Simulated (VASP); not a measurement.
# Zr in VASP: single point with PBEsol+D3(BJ)

Aim: the single point of Zr with PBEsol+D3(BJ).

Everything below comes from runs of VASP 6.6.1. Logs are shortened: lines on timing, memory, paths and dates and some standing lists are left out, and cuts for length are marked.

## 1. The cell of the first run

The cell holds a slab with vacuum, 3 atoms: a = 3.176 Å, b = 3.176 Å, c = 25.129 Å, α = 90.00°, β = 90.00°, γ = 120.00°.

## 2. Single point, PBEsol+D3(BJ)

Contents of INCAR:

```
SYSTEM = Zr
ALGO = Normal
DIPOL = 0.5 0.5 0.376
EDIFF = 1E-6
ENCUT = 400
GGA = PS
GGA_COMPAT = .FALSE.
IDIPOL = 3
ISIF = 2
ISMEAR = 1
IVDW = 12
LASPH = .TRUE.
LCHARG = .TRUE.
LDIPOL = .TRUE.
LELF = .TRUE.
LREAL = .FALSE.
LVACPOTAV = .TRUE.
LVHAR = .TRUE.
LWAVE = .FALSE.
NBANDS = 25
NELM = 120
NELMDL = -8
PREC = Accurate
SIGMA = 0.1
```

Contents of KPOINTS:

```
k-points
0
G
  12 12 1
  0 0 0
```

Contents of POSCAR:

```
Zr
1.0
    3.1756097454      0.0000000000      0.0000000000
   -1.5878048727      2.7501587121      0.0000000000
    0.0000000000      0.0000000000     25.1291205248
Zr
3
Direct
    0.3333333333      0.6666666667      0.2785612808
    0.6666666667      0.3333333333      0.3736150776
    0.3333333333      0.6666666667      0.4745459130
```

Potentials or basis: VASP PAW PBE potentials, release 64 (Zr_sv).

Command:

```console
> cat potpaw_PBE.64/Zr_sv/POTCAR > POTCAR
> mpirun -np 1 vasp_std > vasp.out
```

OUTCAR:

```text
SYSTEM = Zr
   EDIFF = 1E-6
   ENCUT = 400
   GGA = PS
   ISIF = 2
   ISMEAR = 1
   IVDW = 12
   LASPH = .TRUE.
   LREAL = .FALSE.
   NELM = 120
   NELMDL = -8
   PREC = Accurate
 IVDW          = 12

 ion  position               nearest neighbor table
   1  0.333  0.667  0.279-   2 3.01   2 3.01   2 3.01
   2  0.667  0.333  0.374-   1 3.01   1 3.01   1 3.01   3 3.13   3 3.13   3 3.13
   3  0.333  0.667  0.475-   2 3.13   2 3.13   2 3.13

  LATTYP: Found a hexagonal cell.
 ALAT       =     3.1756097454
 C/A-ratio  =     7.9131639400

  Lattice vectors:

 A1 = (   3.1756097454,   0.0000000000,   0.0000000000)
 A2 = (  -1.5878048727,   2.7501587121,   0.0000000000)
 A3 = (   0.0000000000,   0.0000000000,  25.1291205248)

Analysis of symmetry for initial positions (statically):
=====================================================================
 Subroutine PRICEL returns:
 Original cell was already a primitive cell.

 Routine SETGRP: Setting up the symmetry group for a
 hexagonal supercell.

 Subroutine GETGRP returns: Found  6 space group operations
 (whereof  6 operations were pure point group operations)
 out of a pool of 24 trial point group operations.

The static configuration has the point symmetry C_3v.

Analysis of symmetry for dynamics (positions and initial velocities):
=====================================================================
 Subroutine PRICEL returns:
 Original cell was already a primitive cell.

 Routine SETGRP: Setting up the symmetry group for a
 hexagonal supercell.

 Subroutine GETGRP returns: Found  6 space group operations
 (whereof  6 operations were pure point group operations)
 out of a pool of 24 trial point group operations.

The dynamic configuration has the point symmetry C_3v.

 Subroutine INISYM returns: Found  6 space group operations
 (whereof  6 operations are pure point group operations),
 and found     1 'primitive' translations

----------------------------------------------------------------------------------------

                                     Primitive cell

  volume of cell :     219.4634

  direct lattice vectors                    reciprocal lattice vectors
     3.175609745  0.000000000  0.000000000     0.314900155  0.181807689  0.000000000
    -1.587804873  2.750158712  0.000000000     0.000000000  0.363615378  0.000000000
     0.000000000  0.000000000 25.129120525     0.000000000  0.000000000  0.039794469

  length of vectors
     3.175609745  3.175609745 25.129120525     0.363615378  0.363615378  0.039794469

  position of ions in fractional coordinates (direct lattice)
     0.333333333  0.666666667  0.278561281
     0.666666667  0.333333333  0.373615078
     0.333333333  0.666666667  0.474545913

  ion indices of the primitive-cell ions
   primitive index   ion index
                 1           1
                 2           2
                 3           3

----------------------------------------------------------------------------------------

 KPOINTS: k-points

Automatic generation of k-mesh.
 Grid dimensions read from file:
 generate k-points for:   12   12    1

 Generating k-lattice:

  Cartesian coordinates                     Fractional coordinates (reciprocal lattice)
     0.026241680  0.015150641  0.000000000     0.083333333 -0.000000000  0.000000000
     0.000000000  0.030301282  0.000000000     0.000000000  0.083333333  0.000000000
     0.000000000  0.000000000  0.039794469     0.000000000  0.000000000  1.000000000

  Length of vectors
     0.030301282  0.030301282  0.039794469

  Shift w.r.t. Gamma in fractional coordinates (k-lattice)
     0.000000000  0.000000000  0.000000000

 Subroutine IBZKPT returns following result:
 ===========================================

 Found     19 irreducible k-points:

 Following reciprocal coordinates:
            Coordinates               Weight
  0.000000  0.000000  0.000000      1.000000
  0.083333  0.000000  0.000000      6.000000
  0.166667  0.000000  0.000000      6.000000
  0.250000  0.000000  0.000000      6.000000
  0.333333 -0.000000  0.000000      6.000000
  0.416667  0.000000  0.000000      6.000000
[... 11 lines left out ...]
  0.333333  0.250000  0.000000     12.000000
  0.333333  0.333333  0.000000      2.000000
   k-points           NKPTS =     19   k-points in BZ     NKDIM =     19   number of bands    NBANDS=     25
   number of dos      NEDOS =    301   number of ions     NIONS =      3
   total plane-waves  NPLWV =  96768
   dimension x,y,z NGX =    24 NGY =   24 NGZ =  168
   dimension x,y,z NGXF=    48 NGYF=   48 NGZF=  336
   ions per type =               3
   NGX,Y,Z   is equivalent  to a cutoff of  12.56, 12.56, 11.11 a.u.
   NGXF,Y,Z  is equivalent  to a cutoff of  25.13, 25.13, 22.23 a.u.
 SYSTEM =  Zr
   PREC   = accura    normal or accurate (medium, high low for compatibility)
   ISTART =      0    job   : 0-new  1-cont  2-samecut
   ICHARG =      2    charge: 1-file 2-atom 10-const
   ISPIN  =      1    spin polarized calculation?
   LNONCOLLINEAR =      F non collinear calculations
   LSORBIT =      F    spin-orbit coupling
   LASPH  =      T    aspherical Exc in radial PAW
   ENCUT  =  400.0 eV  29.40 Ry    5.42 a.u.   5.18  5.18 40.98*2*pi/ulx,y,z
   NELM   =    120;   NELMIN=  2; NELMDL= -8     # of ELM steps
   EDIFF  = 0.1E-05   stopping-criterion for ELM
   LREAL  =      F    real-space projection
   EDIFFG = 0.1E-04   stopping-criterion for IOM
   NSW    =      0    number of steps for IOM
   IBRION =     -1    ionic relax: 0-MD 1-quasi-New 2-CG
   NFREE  =      0    steps in history (QN), initial steepest desc. (CG)
   ISIF   =      2    stress and relaxation
   ISYM   =      2    0-nonsym 1-usesym 2-fastsym
   POTIM  = 0.5000    time-step for ionic-motion
   TEBEG  =    0.0;   TEEND  =   0.0 temperature during run
   PSTRESS=    0.0 pullay stress
   NELECT =      36.0000    total number of electrons
   NUPDOWN=      -1.0000    fix difference up-down
   EMIN   =  10.00;   EMAX   =-10.00  energy-range for DOS
   EFERMI =   0.00;   METHOD = LEGACY
   ISMEAR =     1;   SIGMA  =   0.10  broadening in eV -4-tet -1-fermi 0-gaus
   EFERMI_NEDOS =   21; number of points for ismear=-14 and -15
   IALGO  =     38    algorithm
   IMIX   =      4    mixing-type and parameters
     AMIX     =   0.40;   BMIX     =  1.00
     AMIX_MAG =   1.60;   BMIX_MAG =  1.00
  volume/ion in A,a.u.               =      73.15       493.67
  Fermi-wavevector in a.u.,A,eV,Ry     =   0.896166  1.693507 10.927013  0.803113
  Thomas-Fermi vector in A             =   2.018590
   LORBIT       =      0    0 simple, 1 ext, 2 COOP (PROOUT), +10 PAW based schemes
   GGA     = PS    functional components
   LHFCALC =     F    Hartree Fock is set to
   AEXX    =    0.0000 exact exchange contribution
   IVDW    =    12    specifies the selected vdW correction
   LEPSILON=     F    determine dielectric tensor
   LRPA    =     F    only Hartree local field effects (RPA)
 non-spin polarized calculation
 Methfessel and Paxton  Order N= 1 SIGMA  =   0.10
  energy-cutoff  :      400.00
  volume of cell :      219.46
 maximum number of plane-waves:      4018
 NGX is ok and might be reduce to    24

 dipolmoment           0.000000      0.000000      0.006998 electrons x Angstroem

 number of electron      35.9999999 magnetization

 dipolmoment           0.000000      0.000000     -0.006883 electrons x Angstroem

 Free energy of the ion-electron system (eV)
  ---------------------------------------------------
  ext. energy  EPLUGINS =         0.00000000
  ---------------------------------------------------
  free energy    TOTEN  =       -25.31690703 eV

  energy without entropy =      -25.31607473  energy(sigma->0) =      -25.31662960

 E-fermi :  -0.0875     XC(G=0):  -4.2647

 val. band max:       -0.1196764516   @ k =   0.3333  -0.0000   0.0000
 cond. band min:      -0.0856177381   @ k =   0.4167   0.0833   0.0000
 fundamental gap:      0.0340587135
 Fermi energy:        -0.0875422696

 k-point     1 :       0.0000    0.0000    0.0000
  band No.  band energies     occupation
      1     -48.7747      2.00000
      2     -48.7343      2.00000
      3     -48.2597      2.00000
      4     -27.1869      2.00000
      5     -26.8995      2.00000
      6     -26.3765      2.00000
[... 17 lines left out ...]
     24       1.3736     -0.00000
     25       1.4004     -0.00000

 k-point     2 :       0.0833    0.0000    0.0000
  band No.  band energies     occupation
      1     -48.7674      2.00000
      2     -48.7268      2.00000
      3     -48.2535      2.00000
      4     -27.1689      2.00000
      5     -26.8974      2.00000
      6     -26.4349      2.00000
[... 17 lines left out ...]
     24       1.4443     -0.00000
     25       1.5382     -0.00000

 k-point     3 :       0.1667    0.0000    0.0000
  band No.  band energies     occupation
      1     -48.7476      2.00000
      2     -48.7062      2.00000
      3     -48.2366      2.00000
      4     -27.1200      2.00000
      5     -26.8959      2.00000
      6     -26.5924      2.00000
[... 17 lines left out ...]
     24       1.5340     -0.00000
     25       2.0117      0.00000

 k-point     4 :       0.2500    0.0000    0.0000
  band No.  band energies     occupation
      1     -48.7203      2.00000
      2     -48.6778      2.00000
      3     -48.2134      2.00000
      4     -27.0631      2.00000
      5     -26.9116      2.00000
      6     -26.7856      2.00000
[... 17 lines left out ...]
     24       2.1500      0.00000
     25       2.5222      0.00000

 k-point     5 :       0.3333   -0.0000    0.0000
  band No.  band energies     occupation
      1     -48.6930      2.00000
      2     -48.6491      2.00000
      3     -48.1900      2.00000
      4     -27.0879      2.00000
      5     -27.0038      2.00000
      6     -26.9296      2.00000
[... 17 lines left out ...]
     24       2.7249      0.00000
     25       2.8722      0.00000

 k-point     6 :       0.4167    0.0000    0.0000
  band No.  band energies     occupation
      1     -48.6730      2.00000
      2     -48.6278      2.00000
      3     -48.1729      2.00000
      4     -27.1952      2.00000
      5     -27.1359      2.00000
      6     -26.9935      2.00000
[... 17 lines left out ...]
     24       3.2736      0.00000
     25       3.5965      0.00000
[... 253 lines left out ...]
 k-point    16 :       0.4167    0.1667    0.0000
  band No.  band energies     occupation
      1     -48.6593      2.00000
      2     -48.6133      2.00000
      3     -48.1611      2.00000
      4     -27.1714      2.00000
      5     -27.1208      2.00000
      6     -26.9835      2.00000
[... 17 lines left out ...]
     24       3.4659      0.00000
     25       3.8216      0.00000

 k-point    17 :       0.2500    0.2500    0.0000
  band No.  band energies     occupation
      1     -48.6657      2.00000
      2     -48.6201      2.00000
      3     -48.1666      2.00000
      4     -27.0966      2.00000
      5     -27.0255      2.00000
      6     -26.9676      2.00000
[... 17 lines left out ...]
     24       2.9708      0.00000
     25       3.1304      0.00000

 k-point    18 :       0.3333    0.2500    0.0000
  band No.  band energies     occupation
      1     -48.6557      2.00000
      2     -48.6094      2.00000
      3     -48.1580      2.00000
      4     -27.0962      2.00000
      5     -27.0441      2.00000
      6     -26.9613      2.00000
[... 17 lines left out ...]
     24       3.4125      0.00000
     25       3.5568      0.00000

 k-point    19 :       0.3333    0.3333    0.0000
  band No.  band energies     occupation
      1     -48.6520      2.00000
      2     -48.6055      2.00000
      3     -48.1548      2.00000
      4     -27.0339      2.00000
      5     -26.9722      2.00000
      6     -26.9522      2.00000
[... 17 lines left out ...]
     24       3.5225      0.00000
     25       3.7492      0.00000

------------------------ aborting loop because EDIFF is reached ----------------------------------------

 Edisp (eV)   -1.13445

 E8    (eV) :    -0.8563

  FORCE on cell =-STRESS in cart. coord.  units (eV):
  Direction    XX          YY          ZZ          XY          YZ          ZX
  --------------------------------------------------------------------------------------
  -------------------------------------------------------------------------------------
  Total      -2.72628    -2.72628    -0.31189     0.00000     0.00000     0.00000
  in kB     -19.90304   -19.90304    -2.27693     0.00000     0.00000     0.00000
  external pressure =      -14.03 kB  Pullay stress =        0.00 kB

 VOLUME and BASIS-vectors are now :
 -----------------------------------------------------------------------------
  energy-cutoff  :      400.00
  volume of cell :      219.46
      direct lattice vectors                 reciprocal lattice vectors
     3.175609745  0.000000000  0.000000000     0.314900155  0.181807689  0.000000000
    -1.587804873  2.750158712  0.000000000     0.000000000  0.363615378  0.000000000
     0.000000000  0.000000000 25.129120525     0.000000000  0.000000000  0.039794469

 POSITION                                       TOTAL-FORCE (eV/Angst)
 -----------------------------------------------------------------------------------
     -0.00000      1.83344      7.00000        -0.000000      0.000000     -0.201488
      1.58780      0.91672      9.38862        -0.000000     -0.000000      0.462805
     -0.00000      1.83344     11.92492         0.000000      0.000000     -0.261317
 -----------------------------------------------------------------------------------
    total drift:                                0.000000     -0.000000     -0.000008

  FREE ENERGIE OF THE ION-ELECTRON SYSTEM (eV)
  ---------------------------------------------------
  free  energy   TOTEN  =       -26.4513582467 eV

  energy  without entropy=      -26.4505259444  energy(sigma->0) =      -26.45108081

 vacuum level on the upper side and lower side of the slab         4.162         4.304
```

Wall time 2.5 min (1 thread of Intel Xeon (Emerald Rapids), shared host); peak memory 0.3 GiB.

Results:

```yaml
Free_energy: -26.4514 eV
Largest_force: 0.463 eV/Å
Band_gap_on_the_k_mesh: zero (bands 18 and 19 overlap by 1.18 eV)
Dispersion_energy_per_atom: -0.378 eV
```

Forces on the atoms (eV/Å):
```
Zr   0.000  0.000 -0.201
Zr   0.000  0.000  0.463
Zr   0.000  0.000 -0.261
```

Levels at points of the mesh, in eV from the Fermi level:
| k point | band 15 | band 16 | band 17 | band 18 | band 19 | band 20 | band 21 | band 22 |
| --- | --- | --- | --- | --- | --- | --- | --- | --- |
| (0.00, 0.00, 0.00) | -3.07 | -0.05 | 0.07 | 0.90 | 0.90 | 0.97 | 0.99 | 0.99 |
| (0.50, 0.00, 0.00) | -2.38 | -1.43 | -0.93 | 0.05 | 1.09 | 1.24 | 1.64 | 2.11 |

Caveat: the PAW data sets were made with another functional, which shifts forces and pressure a little.

The gap in the log of VASP goes by the Fermi energy; the results here count the filled bands.